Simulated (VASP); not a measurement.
# Be (P4_2/mnm) in VASP: further runs

Runs on Be. Level: PBE. Tasks: single point.

All numbers are computed with VASP 6.6.1; they aren't measurements. Logs are shortened: lines on timing, memory, paths and dates and some standing lists are left out, and cuts for length are marked.

### Step 1. The cell of the first run

The structure is tetragonal, space group P4_2/mnm (No. 136). The conventional cell has a = 3.789 Å, b = 3.789 Å, c = 2.230 Å, α = 90.00°, β = 90.00°, γ = 90.00°. Within 2.9 Å of Be (site symmetry m2m) lie 13 Be at 2.17 to 2.73 Å.

### Step 2. Single point, PBE

Input file INCAR:

```
SYSTEM = Be
PREC = Accurate
ENCUT = 600
EDIFF = 1E-6
ISMEAR = -1
SIGMA = 0.1
LREAL = .False.
LASPH = .True.
NELM = 120
ALGO = Normal
ISIF = 2
LWAVE = .False.
LCHARG = .False.
GGA = PE
NBANDS = 12
GGA_COMPAT = .False.
```

Input file KPOINTS:

```
Automatic mesh
0
Gamma
  8 8 14
  0 0 0
```

Input file POSCAR:

```
Be
1.0
    3.7893950771      0.0000000000      0.0000000000
    0.0000000000      3.7893950771      0.0000000000
    0.0000000000      0.0000000000      2.2302989940
Be
4
Direct
    0.2974080000      0.2974080000      0.0000000000
    0.7025920000      0.7025920000      0.0000000000
    0.2025920000      0.7974080000      0.5000000000
    0.7974080000      0.2025920000      0.5000000000
```

Potentials or basis: VASP PAW PBE potentials, release 64 (Be).

The run is started by

```bash
> cat potpaw_PBE.64/Be/POTCAR > POTCAR
> mpirun -np 1 vasp_std > vasp.out
```

OUTCAR:

```text
SYSTEM = Be
   PREC = Accurate
   ENCUT = 600
   EDIFF = 1E-6
   ISMEAR = -1
   LREAL = .False.
   LASPH = .True.
   NELM = 120
   ISIF = 2
   GGA = PE

 ion  position               nearest neighbor table
   1  0.297  0.297  0.000-   2 2.17   3 2.23   4 2.23   3 2.23   4 2.23   3 2.23   3 2.23   4 2.23
                             4 2.23
   2  0.703  0.703  0.000-   1 2.17   3 2.23   4 2.23   3 2.23   4 2.23   4 2.23   4 2.23   3 2.23
                             3 2.23
   3  0.203  0.797  0.500-   4 2.17   2 2.23   1 2.23   1 2.23   2 2.23   1 2.23   1 2.23   2 2.23
                             2 2.23
   4  0.797  0.203  0.500-   3 2.17   2 2.23   1 2.23   1 2.23   2 2.23   2 2.23   2 2.23   1 2.23
                             1 2.23

  LATTYP: Found a simple tetragonal cell.
 ALAT       =     3.7893950771
 C/A-ratio  =     0.5885633323

  Lattice vectors:

 A1 = (   3.7893950771,   0.0000000000,   0.0000000000)
 A2 = (   0.0000000000,   3.7893950771,   0.0000000000)
 A3 = (   0.0000000000,   0.0000000000,   2.2302989940)

Analysis of symmetry for initial positions (statically):
=====================================================================
 Subroutine PRICEL returns:
 Original cell was already a primitive cell.

 Routine SETGRP: Setting up the symmetry group for a
 simple tetragonal supercell.

 Subroutine GETGRP returns: Found 16 space group operations
 (whereof  8 operations were pure point group operations)
 out of a pool of 16 trial point group operations.

The static configuration has the point symmetry D_2h.
 The point group associated with its full space group is D_4h.

Analysis of symmetry for dynamics (positions and initial velocities):
=====================================================================
 Subroutine PRICEL returns:
 Original cell was already a primitive cell.

 Routine SETGRP: Setting up the symmetry group for a
 simple tetragonal supercell.

 Subroutine GETGRP returns: Found 16 space group operations
 (whereof  8 operations were pure point group operations)
 out of a pool of 16 trial point group operations.

The dynamic configuration has the point symmetry D_2h.
 The point group associated with its full space group is D_4h.

 Subroutine INISYM returns: Found 16 space group operations
 (whereof  8 operations are pure point group operations),
 and found     1 'primitive' translations

----------------------------------------------------------------------------------------

                                     Primitive cell

  volume of cell :      32.0260

  direct lattice vectors                    reciprocal lattice vectors
     3.789395077  0.000000000  0.000000000     0.263894363  0.000000000  0.000000000
     0.000000000  3.789395077  0.000000000     0.000000000  0.263894363  0.000000000
     0.000000000  0.000000000  2.230298994     0.000000000  0.000000000  0.448370377

  length of vectors
     3.789395077  3.789395077  2.230298994     0.263894363  0.263894363  0.448370377

  position of ions in fractional coordinates (direct lattice)
     0.297408000  0.297408000  0.000000000
     0.702592000  0.702592000  0.000000000
     0.202592000  0.797408000  0.500000000
     0.797408000  0.202592000  0.500000000

  ion indices of the primitive-cell ions
   primitive index   ion index
                 1           1
                 2           2
                 3           3
                 4           4

----------------------------------------------------------------------------------------

 KPOINTS: Automatic mesh

Automatic generation of k-mesh.
 Grid dimensions read from file:
 generate k-points for:    8    8   14

 Generating k-lattice:

  Cartesian coordinates                     Fractional coordinates (reciprocal lattice)
     0.032986795  0.000000000  0.000000000     0.125000000  0.000000000  0.000000000
     0.000000000  0.032986795  0.000000000     0.000000000  0.125000000  0.000000000
     0.000000000  0.000000000  0.032026455     0.000000000  0.000000000  0.071428571

  Length of vectors
     0.032986795  0.032986795  0.032026455

  Shift w.r.t. Gamma in fractional coordinates (k-lattice)
     0.000000000  0.000000000  0.000000000

 Subroutine IBZKPT returns following result:
 ===========================================

 Found    120 irreducible k-points:

 Following reciprocal coordinates:
            Coordinates               Weight
  0.000000  0.000000  0.000000      1.000000
  0.125000  0.000000  0.000000      4.000000
  0.250000  0.000000  0.000000      4.000000
  0.375000  0.000000  0.000000      4.000000
  0.500000  0.000000  0.000000      2.000000
  0.125000  0.125000  0.000000      4.000000
[... 16 lines left out ...]
  0.375000  0.125000  0.071429     16.000000
  0.500000  0.125000  0.071429      8.000000
 [... further k-points ...]
   k-points           NKPTS =    120   k-points in BZ     NKDIM =    120   number of bands    NBANDS=     12
   number of dos      NEDOS =    301   number of ions     NIONS =      4
   total plane-waves  NPLWV =  16200
   dimension x,y,z NGX =    30 NGY =   30 NGZ =   18
   dimension x,y,z NGXF=    60 NGYF=   60 NGZF=   36
   ions per type =               4
   NGX,Y,Z   is equivalent  to a cutoff of  13.16, 13.16, 13.42 a.u.
   NGXF,Y,Z  is equivalent  to a cutoff of  26.32, 26.32, 26.83 a.u.
 SYSTEM =  Be
   PREC   = accura    normal or accurate (medium, high low for compatibility)
   ISTART =      0    job   : 0-new  1-cont  2-samecut
   ICHARG =      2    charge: 1-file 2-atom 10-const
   ISPIN  =      1    spin polarized calculation?
   LNONCOLLINEAR =      F non collinear calculations
   LSORBIT =      F    spin-orbit coupling
   LASPH  =      T    aspherical Exc in radial PAW
   ENCUT  =  600.0 eV  44.10 Ry    6.64 a.u.   7.57  7.57  4.45*2*pi/ulx,y,z
   NELM   =    120;   NELMIN=  2; NELMDL= -5     # of ELM steps
   EDIFF  = 0.1E-05   stopping-criterion for ELM
   LREAL  =      F    real-space projection
   EDIFFG = 0.1E-04   stopping-criterion for IOM
   NSW    =      0    number of steps for IOM
   IBRION =     -1    ionic relax: 0-MD 1-quasi-New 2-CG
   NFREE  =      0    steps in history (QN), initial steepest desc. (CG)
   ISIF   =      2    stress and relaxation
   ISYM   =      2    0-nonsym 1-usesym 2-fastsym
   POTIM  = 0.5000    time-step for ionic-motion
   TEBEG  =    0.0;   TEEND  =   0.0 temperature during run
   PSTRESS=    0.0 pullay stress
   NELECT =       8.0000    total number of electrons
   NUPDOWN=      -1.0000    fix difference up-down
   EMIN   =  10.00;   EMAX   =-10.00  energy-range for DOS
   EFERMI =   0.00;   METHOD = LEGACY
   ISMEAR =    -1;   SIGMA  =   0.10  broadening in eV -4-tet -1-fermi 0-gaus
   EFERMI_NEDOS =   21; number of points for ismear=-14 and -15
   IALGO  =     38    algorithm
   IMIX   =      4    mixing-type and parameters
     AMIX     =   0.40;   BMIX     =  1.00
     AMIX_MAG =   1.60;   BMIX_MAG =  1.00
  volume/ion in A,a.u.               =       8.01        54.03
  Fermi-wavevector in a.u.,A,eV,Ry     =   1.031028  1.948361 14.463253  1.063019
  Thomas-Fermi vector in A             =   2.165156
   LORBIT       =      0    0 simple, 1 ext, 2 COOP (PROOUT), +10 PAW based schemes
   GGA     = PE    functional components
   LHFCALC =     F    Hartree Fock is set to
   AEXX    =    0.0000 exact exchange contribution
   IVDW    =     0    specifies the selected vdW correction
   LEPSILON=     F    determine dielectric tensor
   LRPA    =     F    only Hartree local field effects (RPA)
 non-spin polarized calculation
  energy-cutoff  :      600.00
  volume of cell :       32.03
 maximum number of plane-waves:      1089
   NGX = 15   NGY = 15   NGZ =  9

 number of electron       8.0000000 magnetization

 Free energy of the ion-electron system (eV)
  ---------------------------------------------------
  ext. energy  EPLUGINS =         0.00000000
  ---------------------------------------------------
  free energy    TOTEN  =       -14.84999978 eV

  energy without entropy =      -14.83523317  energy(sigma->0) =      -14.84261647

 E-fermi :   6.7648     XC(G=0): -10.5617

 val. band max:        6.7397909290   @ k =   0.1250   0.1250   0.2143
 cond. band min:       6.7673883354   @ k =   0.1250   0.1250   0.0000
 fundamental gap:      0.0275974063
 Fermi energy:         6.7648193090

 k-point     1 :       0.0000    0.0000    0.0000
  band No.  band energies     occupation
      1      -4.3593      2.00000
      2       1.6851      2.00000
      3       2.2705      2.00000
      4       5.5271      1.99999
      5       5.5271      1.99999
      6      11.2382      0.00000
      7      11.2382      0.00000
      8      13.8863      0.00000
      9      17.0367      0.00000
     10      17.1161      0.00000
     11      23.6332      0.00000
     12      23.6332      0.00000

 k-point     2 :       0.1250    0.0000    0.0000
  band No.  band energies     occupation
      1      -4.2386      2.00000
      2       1.1646      2.00000
      3       2.1586      2.00000
      4       5.4898      1.99999
      5       6.3972      1.95059
      6      10.1818      0.00000
      7      11.1157      0.00000
      8      15.2699      0.00000
      9      17.2611      0.00000
     10      17.6156      0.00000
     11      23.0722      0.00000
     12      23.7543      0.00000
[... 301 lines left out ...]
 k-point    23 :       0.3750    0.1250    0.0714
  band No.  band energies     occupation
      1      -3.0377      2.00000
      2      -1.1246      2.00000
      3       2.4976      2.00000
      4       4.3393      2.00000
      5       8.5397      0.00000
      6       9.5416      0.00000
      7      12.9692      0.00000
      8      17.0654      0.00000
      9      18.1328      0.00000
     10      19.4055      0.00000
     11      20.5438      0.00000
     12      22.4284      0.00000

 k-point    24 :       0.5000    0.1250    0.0714
  band No.  band energies     occupation
      1      -2.1952      2.00000
      2      -2.1952      2.00000
      3       3.3437      2.00000
      4       3.3437      2.00000
      5       9.0291      0.00000
      6       9.0291      0.00000
      7      15.4606      0.00000
      8      15.4606      0.00000
      9      18.3942      0.00000
     10      18.3942      0.00000
     11      21.9544      0.00000
     12      21.9544      0.00000

 [... further k-points ...]

------------------------ aborting loop because EDIFF is reached ----------------------------------------

  FORCE on cell =-STRESS in cart. coord.  units (eV):
  Direction    XX          YY          ZZ          XY          YZ          ZX
  --------------------------------------------------------------------------------------
  -------------------------------------------------------------------------------------
  Total       -0.3025279     -0.3025279      0.9057429      0.0000000      0.0000000      0.0000000
  in kB      -15.1346769    -15.1346769     45.3119401      0.0000000      0.0000000      0.0000000
  external PRESSURE =       5.0141955 kB  Pullay stress =       0.0000000 kB

 VOLUME and BASIS-vectors are now :
 -----------------------------------------------------------------------------
  energy-cutoff  :      600.00
  volume of cell :       32.03
      direct lattice vectors                 reciprocal lattice vectors
     3.789395077  0.000000000  0.000000000     0.263894363  0.000000000  0.000000000
     0.000000000  3.789395077  0.000000000     0.000000000  0.263894363  0.000000000
     0.000000000  0.000000000  2.230298994     0.000000000  0.000000000  0.448370377

 POSITION                                       TOTAL-FORCE (eV/Angst)
 -----------------------------------------------------------------------------------
      1.12700      1.12700      0.00000         0.083715      0.083715     -0.000000
      2.66240      2.66240      0.00000        -0.083715     -0.083715      0.000000
      0.76770      3.02169      1.11515        -0.083715      0.083715      0.000000
      3.02169      0.76770      1.11515         0.083715     -0.083715      0.000000
 -----------------------------------------------------------------------------------
    total drift:                               -0.000000     -0.000000      0.000000

  FREE ENERGIE OF THE ION-ELECTRON SYSTEM (eV)
  ---------------------------------------------------
  free  energy   TOTEN  =       -14.8499997800 eV

  energy  without entropy=      -14.8352331657  energy(sigma->0) =      -14.84261647
```

Run time: 52 s. Hardware: 1 thread of Intel Xeon 8259CL, shared host; peak memory 0.17 GiB.

What came out:

```yaml
Free_energy: -14.8500 eV
Pressure: 0.5 GPa
Largest_force: 0.118 eV/Å
Band_gap_on_the_k_mesh: zero (bands 4 and 5 overlap by 2.17 eV)
```

Forces in eV/Å, atoms in the order of the input:
```
Be   0.084  0.084  0.000
Be  -0.084 -0.084  0.000
Be  -0.084  0.084  0.000
Be   0.084 -0.084  0.000
```

Caveat: the stress differs along the axes, from -2 to 5 GPa.

(Part 1 of 2 ends here.)

The gap in the log of VASP goes by the Fermi energy; the results here count the filled bands.